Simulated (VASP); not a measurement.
# YbCrO2 (R-3m) in VASP: single point with PBE

Aim: the single point of YbCrO2 with PBE.

Everything below comes from runs of VASP 6.6.1. Logs are shortened: lines on timing, memory, paths and dates and some standing lists are left out, and cuts for length are marked.

## (1) The cell of the first run

Symmetry: R-3m, No. 166, trigonal system. Conventional cell: a = 3.516 Å, b = 3.516 Å, c = 16.406 Å, α = 90.00°, β = 90.00°, γ = 120.00°. Within 2.4 Å of Cr (site symmetry -3m) lie 2 O at 1.77 Å. Within 3.0 Å of Yb (site symmetry -3m) lie 6 O at 2.25 Å. O (site symmetry 3m) has 1 Cr at 1.77 Å and 3 Yb at 2.25 Å within 2.4 Å.

## (2) Single point, PBE

File INCAR:

```
SYSTEM = YbCrO2
  PREC = Accurate
  ENCUT = 520
  EDIFF = 1E-7
  ISMEAR = -1
  SIGMA = 0.1
  LREAL = .FALSE.
  LASPH = .TRUE.
  NELM = 60
  ALGO = Normal
  ISIF = 2
  LWAVE = .FALSE.
  LCHARG = .FALSE.
  GGA = PE
  NBANDS = 32
```

File KPOINTS:

```
Automatic mesh
0
G
  6 6 6
  0 0 0
```

File POSCAR:

```
YbCrO2
1.0
    1.7577577600      3.0445231800      0.0000000000
   -1.7577577600      3.0445231800      0.0000000000
    0.0000000000     -2.0296814600      5.4685761500
Cr Yb O
1 1 2
Direct
    0.0000000000      0.0000000000      0.0000000000
    0.5000000000      0.5000000000      0.5000000000
    0.1080000000      0.1080000000      0.3240000000
    0.8920000000      0.8920000000      0.6760000000
```

Potentials or basis: VASP PAW PBE potentials, release 64 (Cr_pv, Yb, O).

Started as:

```bash
cat potpaw_PBE.64/Cr_pv/POTCAR potpaw_PBE.64/Yb/POTCAR potpaw_PBE.64/O/POTCAR > POTCAR
mpirun -np 1 vasp_std > vasp.out
```

OUTCAR:

```text
SYSTEM = YbCrO2
   PREC = Accurate
   ENCUT = 520
   EDIFF = 1E-7
   ISMEAR = -1
   LREAL = .FALSE.
   LASPH = .TRUE.
   NELM = 60
   ISIF = 2
   GGA = PE

 ion  position               nearest neighbor table
   1  0.000  0.000  0.000-   3 1.77   4 1.77   2 3.41   2 3.41   2 3.41   2 3.41   2 3.41   2 3.41

   2  0.500  0.500  0.500-   3 2.25   4 2.25   3 2.25   3 2.25   4 2.25   4 2.25   1 3.41   1 3.41
                             1 3.41   1 3.41   1 3.41   1 3.41
   3  0.108  0.108  0.324-   1 1.77   2 2.25   2 2.25   2 2.25
   4  0.892  0.892  0.676-   1 1.77   2 2.25   2 2.25   2 2.25

  LATTYP: Found a trigonal (rhomboedric) cell.
 ALAT       =     5.8330901903
 COS(alpha) =     0.8183854410

  Lattice vectors:

 A1 = (   1.7577577600,   1.0148417200,   5.4685761500)
 A2 = (  -1.7577577600,   1.0148417200,   5.4685761500)
 A3 = (   0.0000000000,  -2.0296814600,   5.4685761500)

Analysis of symmetry for initial positions (statically):
=====================================================================
 Subroutine PRICEL returns:
 Original cell was already a primitive cell.

 Routine SETGRP: Setting up the symmetry group for a
 trigonal (rhombohedral) supercell.

 Subroutine GETGRP returns: Found 12 space group operations
 (whereof 12 operations were pure point group operations)
 out of a pool of 12 trial point group operations.

The static configuration has the point symmetry D_3d.

Analysis of symmetry for dynamics (positions and initial velocities):
=====================================================================
 Subroutine PRICEL returns:
 Original cell was already a primitive cell.

 Routine SETGRP: Setting up the symmetry group for a
 trigonal (rhombohedral) supercell.

 Subroutine GETGRP returns: Found 12 space group operations
 (whereof 12 operations were pure point group operations)
 out of a pool of 12 trial point group operations.

The dynamic configuration has the point symmetry D_3d.

 Subroutine INISYM returns: Found 12 space group operations
 (whereof 12 operations are pure point group operations),
 and found     1 'primitive' translations

----------------------------------------------------------------------------------------

                                     Primitive cell

  volume of cell :      58.5305

[... 82 lines left out ...]
 SYSTEM =  YbCrO2
   PREC   = accura    normal or accurate (medium, high low for compatibility)
   ISTART =      0    job   : 0-new  1-cont  2-samecut
   ICHARG =      2    charge: 1-file 2-atom 10-const
   ISPIN  =      1    spin polarized calculation?
   LNONCOLLINEAR =      F non collinear calculations
   LSORBIT =      F    spin-orbit coupling
   LASPH  =      T    aspherical Exc in radial PAW
   ENCUT  =  520.0 eV  38.22 Ry    6.18 a.u.   6.54  6.54 10.85*2*pi/ulx,y,z
   NELM   =     60;   NELMIN=  2; NELMDL= -5     # of ELM steps
   EDIFF  = 0.1E-06   stopping-criterion for ELM
   LREAL  =      F    real-space projection
   EDIFFG = 0.1E-05   stopping-criterion for IOM
   NSW    =      0    number of steps for IOM
   IBRION =     -1    ionic relax: 0-MD 1-quasi-New 2-CG
   NFREE  =      0    steps in history (QN), initial steepest desc. (CG)
   ISIF   =      2    stress and relaxation
   ISYM   =      2    0-nonsym 1-usesym 2-fastsym
   POTIM  = 0.5000    time-step for ionic-motion
   TEBEG  =    0.0;   TEEND  =   0.0 temperature during run
   PSTRESS=    0.0 pullay stress
   NELECT =      48.0000    total number of electrons
   NUPDOWN=      -1.0000    fix difference up-down
   EMIN   =  10.00;   EMAX   =-10.00  energy-range for DOS
   EFERMI =   0.00;   METHOD = LEGACY
   ISMEAR =    -1;   SIGMA  =   0.10  broadening in eV -4-tet -1-fermi 0-gaus
   EFERMI_NEDOS =   21; number of points for ismear=-14 and -15
   IALGO  =     38    algorithm
   IMIX   =      4    mixing-type and parameters
     AMIX     =   0.40;   BMIX     =  1.00
     AMIX_MAG =   1.60;   BMIX_MAG =  1.00
  volume/ion in A,a.u.               =      14.63        98.75
  Fermi-wavevector in a.u.,A,eV,Ry     =   1.532361  2.895742 31.948246  2.348130
  Thomas-Fermi vector in A             =   2.639578
   LORBIT       =      0    0 simple, 1 ext, 2 COOP (PROOUT), +10 PAW based schemes
   GGA     = PE    functional components
   LHFCALC =     F    Hartree Fock is set to
   AEXX    =    0.0000 exact exchange contribution
   IVDW    =     0    specifies the selected vdW correction
   LEPSILON=     F    determine dielectric tensor
   LRPA    =     F    only Hartree local field effects (RPA)
 non-spin polarized calculation
  energy-cutoff  :      520.00
  volume of cell :       58.53
 maximum number of plane-waves:      1610
 NGX is ok and might be reduce to    28
   NGX = 13   NGY = 13   NGZ = 21

 number of electron      48.0000005 magnetization

 Free energy of the ion-electron system (eV)
  ---------------------------------------------------
  ext. energy  EPLUGINS =         0.00000000
  ---------------------------------------------------
  free energy    TOTEN  =       -30.46147038 eV

  energy without entropy =      -30.26595948  energy(sigma->0) =      -30.36371493

 E-fermi :   4.1689     XC(G=0): -10.9688

 val. band max:        4.1613956224   @ k =   0.3333   0.3333   0.1667
 cond. band min:       4.1820516116   @ k =   0.5000   0.5000   0.0000
 fundamental gap:      0.0206559891
 Fermi energy:         4.1688961848

 k-point     1 :       0.0000    0.0000    0.0000
  band No.  band energies     occupation
      1     -47.2579      2.00000
      2     -40.2791      2.00000
      3     -39.1251      2.00000
      4     -39.1250      2.00000
      5     -19.9481      2.00000
      6     -19.3870      2.00000
[... 829 lines left out ...]
     31       9.9834      0.00000
     32      10.8375      0.00000

 [... further k-points ...]
[... 5 lines left out ...]
  --------------------------------------------------------------------------------------
  -------------------------------------------------------------------------------------
  Total        1.5631778      1.5631751      2.2023737      0.0000000      0.0000003      0.0000000
  in kB       42.7894180     42.7893458     60.2863560      0.0000000      0.0000073      0.0000000
  external PRESSURE =      48.6217066 kB  Pullay stress =       0.0000000 kB

 VOLUME and BASIS-vectors are now :
 -----------------------------------------------------------------------------
  energy-cutoff  :      520.00
  volume of cell :       58.53
      direct lattice vectors                 reciprocal lattice vectors
     1.757757760  3.044523180  0.000000000     0.284453303  0.164229329  0.060954299
    -1.757757760  3.044523180  0.000000000    -0.284453303  0.164229329  0.060954299
     0.000000000 -2.029681460  5.468576150     0.000000000  0.000000000  0.182862956

 POSITION                                       TOTAL-FORCE (eV/Angst)
 -----------------------------------------------------------------------------------
      0.00000      0.00000      0.00000        -0.000000      0.000000      0.000000
      0.00000      2.02968      2.73429         0.000000      0.000000      0.000000
      0.00000      0.00000      1.77182         0.000000     -0.000000     -0.680411
      0.00000      4.05936      3.69676         0.000000      0.000000      0.680411
 -----------------------------------------------------------------------------------
    total drift:                               -0.000000      0.000000      0.000000

  FREE ENERGIE OF THE ION-ELECTRON SYSTEM (eV)
  ---------------------------------------------------
  free  energy   TOTEN  =       -30.4614703770 eV

  energy  without entropy=      -30.2659594756  energy(sigma->0) =      -30.36371493
```

stdout:

```text
POSCAR found type information on POSCAR CrYbO
 POSCAR found :  3 types and       4 ions
 scaLAPACK will be used
 LDA part: xc-table for (Slater+PW92), standard interpolation
 POSCAR, INCAR and KPOINTS ok, starting setup
 FFT: planning ... GRIDC
 FFT: planning ... GRID_SOFT
 FFT: planning ... GRID
 WAVECAR not read
 entering main loop
```

Wall time 1.7 min (1 thread of Intel Xeon 6975P-C (Granite Rapids), shared host); peak memory 0.23 GiB.

Results:

```
Free energy            : -30.4615 eV
Pressure               : 4.9 GPa
Largest force          : 0.680 eV/Å
Band gap on the k mesh : zero (band 24 reaches 4.59 eV, above the bottom of band 25 at 3.85 eV)
```

Forces on the atoms (eV/Å):
```
Cr   0.000  0.000  0.000
Yb   0.000  0.000  0.000
O    0.000  0.000 -0.680
O    0.000  0.000  0.680
```

Caveat: spin-orbit coupling is left out, which moves the levels of the heavy elements; the run has no spin polarisation; without U or exact exchange the f levels are misplaced, which can close gaps and shift moments and volumes. Spin polarisation is off, so any magnetic state and its effect on volume and gap are missing.
